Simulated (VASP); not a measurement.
# SiPb (zincblende type) (F-43m) in VASP: single point with PBE

Aim: the single point of SiPb (zincblende type) with PBE.

All numbers are computed with VASP 6.6.1; they aren't measurements. Logs are shortened: lines on timing, memory, paths and dates and some standing lists are left out, and cuts for length are marked.

**1. The cell of the first run**

It takes space group F-43m (No. 216, cubic). The conventional cell has a = 6.288 Å, b = 6.288 Å, c = 6.288 Å, α = 90.00°, β = 90.00°, γ = 90.00°. Within 3.6 Å of Pb (site symmetry -43m) lie 4 Si at 2.72 Å. Within 3.6 Å of Si (site symmetry -43m) lie 4 Pb at 2.72 Å.

**2. Single point, PBE**

Contents of INCAR:

```
SYSTEM = SiPb
  PREC = Accurate
  ENCUT = 500
  EDIFF = 1E-6
  ISMEAR = -1
  SIGMA = 0.01
  LREAL = .False.
  LASPH = .True.
  NELM = 120
  ALGO = Normal
  ISIF = 2
  LWAVE = .False.
  LCHARG = .False.
  GGA = PE
  NBANDS = 16
  GGA_COMPAT = .False.
```

Contents of KPOINTS:

```
regular mesh
0
Gamma
  9 9 9
  0 0 0
```

Contents of POSCAR:

```
SiPb
1.0
    0.0000000000      3.1441890870      3.1441890870
    3.1441890870      0.0000000000      3.1441890870
    3.1441890870      3.1441890870      0.0000000000
Pb Si
1 1
Direct
    0.0000000000      0.0000000000      0.0000000000
    0.2500000000      0.2500000000      0.2500000000
```

Potentials or basis: VASP PAW PBE potentials, release 64 (Pb_d, Si).

Command:

```console
> cat potpaw_PBE.64/Pb_d/POTCAR potpaw_PBE.64/Si/POTCAR > POTCAR
> mpirun -np 1 vasp_std > vasp.out
```

OUTCAR:

```text
SYSTEM = SiPb
   PREC = Accurate
   ENCUT = 500
   EDIFF = 1E-6
   ISMEAR = -1
   LREAL = .False.
   LASPH = .True.
   NELM = 120
   ISIF = 2
   GGA = PE

 ion  position               nearest neighbor table
   1  0.000  0.000  0.000-   2 2.72   2 2.72   2 2.72   2 2.72
   2  0.250  0.250  0.250-   1 2.72   1 2.72   1 2.72   1 2.72

  LATTYP: Found a face centered cubic cell.
 ALAT       =     6.2883781740

  Lattice vectors:

 A1 = (   0.0000000000,   3.1441890870,   3.1441890870)
 A2 = (   3.1441890870,   0.0000000000,   3.1441890870)
 A3 = (   3.1441890870,   3.1441890870,   0.0000000000)

Analysis of symmetry for initial positions (statically):
=====================================================================
 Subroutine PRICEL returns:
 Original cell was already a primitive cell.

 Routine SETGRP: Setting up the symmetry group for a
 face centered cubic supercell.

 Subroutine GETGRP returns: Found 24 space group operations
 (whereof 24 operations were pure point group operations)
 out of a pool of 48 trial point group operations.

The static configuration has the point symmetry T_d .

Analysis of symmetry for dynamics (positions and initial velocities):
=====================================================================
 Subroutine PRICEL returns:
 Original cell was already a primitive cell.

 Routine SETGRP: Setting up the symmetry group for a
 face centered cubic supercell.

 Subroutine GETGRP returns: Found 24 space group operations
 (whereof 24 operations were pure point group operations)
 out of a pool of 48 trial point group operations.

The dynamic configuration has the point symmetry T_d .

 Subroutine INISYM returns: Found 24 space group operations
 (whereof 24 operations are pure point group operations),
 and found     1 'primitive' translations

----------------------------------------------------------------------------------------

                                     Primitive cell

  volume of cell :      62.1664

  direct lattice vectors                    reciprocal lattice vectors
     0.000000000  3.144189087  3.144189087    -0.159023515  0.159023515  0.159023515
     3.144189087  0.000000000  3.144189087     0.159023515 -0.159023515  0.159023515
     3.144189087  3.144189087  0.000000000     0.159023515  0.159023515 -0.159023515

  length of vectors
     4.446554850  4.446554850  4.446554850     0.275436807  0.275436807  0.275436807

  position of ions in fractional coordinates (direct lattice)
     0.000000000  0.000000000  0.000000000
     0.250000000  0.250000000  0.250000000

  ion indices of the primitive-cell ions
   primitive index   ion index
                 1           1
                 2           2

----------------------------------------------------------------------------------------

 KPOINTS: regular mesh

Automatic generation of k-mesh.
 Grid dimensions read from file:
 generate k-points for:    9    9    9

 Generating k-lattice:

  Cartesian coordinates                     Fractional coordinates (reciprocal lattice)
    -0.017669279  0.017669279  0.017669279     0.111111111  0.000000000  0.000000000
     0.017669279 -0.017669279  0.017669279     0.000000000  0.111111111  0.000000000
     0.017669279  0.017669279 -0.017669279     0.000000000  0.000000000  0.111111111

  Length of vectors
     0.030604090  0.030604090  0.030604090

  Shift w.r.t. Gamma in fractional coordinates (k-lattice)
     0.000000000  0.000000000  0.000000000

 Subroutine IBZKPT returns following result:
 ===========================================

 Found     35 irreducible k-points:

 Following reciprocal coordinates:
            Coordinates               Weight
  0.000000  0.000000  0.000000      1.000000
  0.111111  0.000000  0.000000      8.000000
  0.222222  0.000000  0.000000      8.000000
  0.333333  0.000000  0.000000      8.000000
  0.444444  0.000000  0.000000      8.000000
  0.111111  0.111111  0.000000      6.000000
[... 16 lines left out ...]
 -0.333333  0.333333  0.000000     12.000000
  0.444444  0.444444  0.000000      6.000000
 [... further k-points ...]
   k-points           NKPTS =     35   k-points in BZ     NKDIM =     35   number of bands    NBANDS=     16
   number of dos      NEDOS =    301   number of ions     NIONS =      2
   total plane-waves  NPLWV =  32768
   dimension x,y,z NGX =    32 NGY =   32 NGZ =   32
   dimension x,y,z NGXF=    64 NGYF=   64 NGZF=   64
   ions per type =               1   1
   NGX,Y,Z   is equivalent  to a cutoff of  11.96, 11.96, 11.96 a.u.
   NGXF,Y,Z  is equivalent  to a cutoff of  23.93, 23.93, 23.93 a.u.
 SYSTEM =  SiPb
   PREC   = accura    normal or accurate (medium, high low for compatibility)
   ISTART =      0    job   : 0-new  1-cont  2-samecut
   ICHARG =      2    charge: 1-file 2-atom 10-const
   ISPIN  =      1    spin polarized calculation?
   LNONCOLLINEAR =      F non collinear calculations
   LSORBIT =      F    spin-orbit coupling
   LASPH  =      T    aspherical Exc in radial PAW
   ENCUT  =  500.0 eV  36.75 Ry    6.06 a.u.   8.11  8.11  8.11*2*pi/ulx,y,z
   NELM   =    120;   NELMIN=  2; NELMDL= -5     # of ELM steps
   EDIFF  = 0.1E-05   stopping-criterion for ELM
   LREAL  =      F    real-space projection
   EDIFFG = 0.1E-04   stopping-criterion for IOM
   NSW    =      0    number of steps for IOM
   IBRION =     -1    ionic relax: 0-MD 1-quasi-New 2-CG
   NFREE  =      0    steps in history (QN), initial steepest desc. (CG)
   ISIF   =      2    stress and relaxation
   ISYM   =      2    0-nonsym 1-usesym 2-fastsym
   POTIM  = 0.5000    time-step for ionic-motion
   TEBEG  =    0.0;   TEEND  =   0.0 temperature during run
   PSTRESS=    0.0 pullay stress
   NELECT =      18.0000    total number of electrons
   NUPDOWN=      -1.0000    fix difference up-down
   EMIN   =  10.00;   EMAX   =-10.00  energy-range for DOS
   EFERMI =   0.00;   METHOD = LEGACY
   ISMEAR =    -1;   SIGMA  =   0.01  broadening in eV -4-tet -1-fermi 0-gaus
   EFERMI_NEDOS =   21; number of points for ismear=-14 and -15
   IALGO  =     38    algorithm
   IMIX   =      4    mixing-type and parameters
     AMIX     =   0.40;   BMIX     =  1.00
     AMIX_MAG =   1.60;   BMIX_MAG =  1.00
  volume/ion in A,a.u.               =      31.08       209.76
  Fermi-wavevector in a.u.,A,eV,Ry     =   1.083046  2.046661 15.959487  1.172989
  Thomas-Fermi vector in A             =   2.219103
   LORBIT       =      0    0 simple, 1 ext, 2 COOP (PROOUT), +10 PAW based schemes
   GGA     = PE    functional components
   LHFCALC =     F    Hartree Fock is set to
   AEXX    =    0.0000 exact exchange contribution
   IVDW    =     0    specifies the selected vdW correction
   LEPSILON=     F    determine dielectric tensor
   LRPA    =     F    only Hartree local field effects (RPA)
 non-spin polarized calculation
  energy-cutoff  :      500.00
  volume of cell :       62.17
 maximum number of plane-waves:      1595
   NGX = 17   NGY = 17   NGZ = 17

 number of electron      18.0000005 magnetization

 Free energy of the ion-electron system (eV)
  ---------------------------------------------------
  ext. energy  EPLUGINS =         0.00000000
  ---------------------------------------------------
  free energy    TOTEN  =        -8.07983755 eV

  energy without entropy =       -8.07947576  energy(sigma->0) =       -8.07965665

 E-fermi :   4.6036     XC(G=0):  -8.7260

 val. band max:        4.5778482066   @ k =  -0.1111   0.1111   0.0000
 cond. band min:       4.6168835376   @ k =   0.1111   0.0000   0.0000
 fundamental gap:      0.0390353310
 Fermi energy:         4.6036311228

 k-point     1 :       0.0000    0.0000    0.0000
  band No.  band energies     occupation
      1     -12.1660      2.00000
      2     -12.1660      2.00000
      3     -12.1660      2.00000
      4     -12.0841      2.00000
      5     -12.0841      2.00000
      6      -6.5450      2.00000
[... 8 lines left out ...]
     15      12.7268      0.00000
     16      12.7268      0.00000

 k-point     2 :       0.1111    0.0000    0.0000
  band No.  band energies     occupation
      1     -12.1673      2.00000
      2     -12.1630      2.00000
      3     -12.1630      2.00000
      4     -12.0839      2.00000
      5     -12.0839      2.00000
      6      -6.4238      2.00000
[... 8 lines left out ...]
     15      12.1867      0.00000
     16      12.1867      0.00000

 k-point     3 :       0.2222    0.0000    0.0000
  band No.  band energies     occupation
      1     -12.1708      2.00000
      2     -12.1563      2.00000
      3     -12.1563      2.00000
      4     -12.0828      2.00000
      5     -12.0828      2.00000
      6      -6.0719      2.00000
[... 8 lines left out ...]
     15      11.8484      0.00000
     16      11.8484      0.00000

 k-point     4 :       0.3333    0.0000    0.0000
  band No.  band energies     occupation
      1     -12.1750      2.00000
      2     -12.1500      2.00000
      3     -12.1500      2.00000
      4     -12.0803      2.00000
      5     -12.0803      2.00000
      6      -5.5450      2.00000
[... 8 lines left out ...]
     15      12.2673      0.00000
     16      12.2673      0.00000

 k-point     5 :       0.4444    0.0000    0.0000
  band No.  band energies     occupation
      1     -12.1779      2.00000
      2     -12.1468      2.00000
      3     -12.1468      2.00000
      4     -12.0777      2.00000
      5     -12.0777      2.00000
      6      -5.0435      2.00000
[... 8 lines left out ...]
     15      13.2299      0.00000
     16      13.2299      0.00000

 k-point     6 :       0.1111    0.1111    0.0000
  band No.  band energies     occupation
      1     -12.1711      2.00000
      2     -12.1602      2.00000
      3     -12.1602      2.00000
      4     -12.0861      2.00000
      5     -12.0818      2.00000
      6      -6.3828      2.00000
[... 8 lines left out ...]
     15      11.4141      0.00000
     16      12.8242      0.00000

 k-point     7 :       0.2222    0.1111    0.0000
  band No.  band energies     occupation
      1     -12.1752      2.00000
      2     -12.1543      2.00000
      3     -12.1533      2.00000
      4     -12.0874      2.00000
      5     -12.0796      2.00000
      6      -6.1055      2.00000
[... 8 lines left out ...]
     15      11.9534      0.00000
     16      12.6149      0.00000

 k-point     8 :       0.3333    0.1111    0.0000
  band No.  band energies     occupation
      1     -12.1777      2.00000
      2     -12.1490      2.00000
      3     -12.1465      2.00000
      4     -12.0864      2.00000
      5     -12.0772      2.00000
      6      -5.6273      2.00000
[... 8 lines left out ...]
     15      12.3207      0.00000
     16      12.8144      0.00000

 k-point     9 :       0.4444    0.1111    0.0000
  band No.  band energies     occupation
      1     -12.1789      2.00000
      2     -12.1459      2.00000
      3     -12.1429      2.00000
      4     -12.0829      2.00000
      5     -12.0759      2.00000
      6      -5.0783      2.00000
[... 8 lines left out ...]
     15      13.0188      0.00000
     16      13.5170      0.00000
[... 172 lines left out ...]
 k-point    19 :      -0.2222    0.2222    0.0000
  band No.  band energies     occupation
      1     -12.1759      2.00000
      2     -12.1460      2.00000
      3     -12.1446      2.00000
      4     -12.0847      2.00000
      5     -12.0791      2.00000
      6      -5.3455      2.00000
[... 8 lines left out ...]
     15      13.2779      0.00000
     16      13.7430      0.00000

 k-point    20 :       0.3333    0.3333    0.0000
  band No.  band energies     occupation
      1     -12.1983      2.00000
      2     -12.1287      2.00000
      3     -12.1287      2.00000
      4     -12.0987      2.00000
      5     -12.0699      2.00000
      6      -5.1372      2.00000
[... 8 lines left out ...]
     15      13.4981      0.00000
     16      14.8477      0.00000

 k-point    21 :       0.4444    0.3333    0.0000
  band No.  band energies     occupation
      1     -12.2002      2.00000
      2     -12.1250      2.00000
      3     -12.1234      2.00000
      4     -12.0996      2.00000
      5     -12.0685      2.00000
      6      -4.6317      2.00000
[... 8 lines left out ...]
     15      13.8289      0.00000
     16      14.7543      0.00000

 k-point    22 :      -0.4444    0.3333    0.0000
  band No.  band energies     occupation
      1     -12.1943      2.00000
      2     -12.1284      2.00000
      3     -12.1231      2.00000
      4     -12.0960      2.00000
      5     -12.0712      2.00000
      6      -4.1941      2.00000
[... 8 lines left out ...]
     15      13.2615      0.00000
     16      15.0623      0.00000

 k-point    23 :      -0.3333    0.3333    0.0000
  band No.  band energies     occupation
      1     -12.1851      2.00000
      2     -12.1360      2.00000
      3     -12.1279      2.00000
      4     -12.0892      2.00000
      5     -12.0765      2.00000
      6      -4.3158      2.00000
[... 8 lines left out ...]
     15      12.2858      0.00000
     16      15.6032      0.00000

 k-point    24 :       0.4444    0.4444    0.0000
  band No.  band energies     occupation
      1     -12.2073      2.00000
      2     -12.1176      2.00000
      3     -12.1176      2.00000
      4     -12.1037      2.00000
      5     -12.0658      2.00000
      6      -4.2058      2.00000
[... 8 lines left out ...]
     15      13.8359      0.00000
     16      15.2721      0.00000

 [... further k-points ...]

------------------------ aborting loop because EDIFF is reached ----------------------------------------

  FORCE on cell =-STRESS in cart. coord.  units (eV):
  Direction    XX          YY          ZZ          XY          YZ          ZX
  --------------------------------------------------------------------------------------
  -------------------------------------------------------------------------------------
  Total       -0.0080029     -0.0080029     -0.0080029      0.0000000      0.0000000     -0.0000000
  in kB       -0.2062532     -0.2062532     -0.2062532      0.0000000      0.0000000     -0.0000000
  external PRESSURE =      -0.2062532 kB  Pullay stress =       0.0000000 kB

 VOLUME and BASIS-vectors are now :
 -----------------------------------------------------------------------------
  energy-cutoff  :      500.00
  volume of cell :       62.17
      direct lattice vectors                 reciprocal lattice vectors
     0.000000000  3.144189087  3.144189087    -0.159023515  0.159023515  0.159023515
     3.144189087  0.000000000  3.144189087     0.159023515 -0.159023515  0.159023515
     3.144189087  3.144189087  0.000000000     0.159023515  0.159023515 -0.159023515

 POSITION                                       TOTAL-FORCE (eV/Angst)
 -----------------------------------------------------------------------------------
      0.00000      0.00000      0.00000         0.000000     -0.000000      0.000000
      1.57209      1.57209      1.57209        -0.000000      0.000000     -0.000000
 -----------------------------------------------------------------------------------
    total drift:                                0.000000      0.000000      0.000000

  FREE ENERGIE OF THE ION-ELECTRON SYSTEM (eV)
  ---------------------------------------------------
  free  energy   TOTEN  =        -8.0798375473 eV

  energy  without entropy=       -8.0794757620  energy(sigma->0) =       -8.07965665
```

It took 27 s on 1 thread of Intel Xeon 8481C, shared host; peak memory 0.19 GiB.

Results:

```
Free energy            : -8.0798 eV
Pressure               : 0.0 GPa
Band gap on the k mesh : zero (bands 9 and 10 overlap by 0.42 eV)
```

Caveat: spin-orbit coupling is left out, which moves the levels of the heavy elements.

The gap in the log of VASP goes by the Fermi energy; the results here count the filled bands.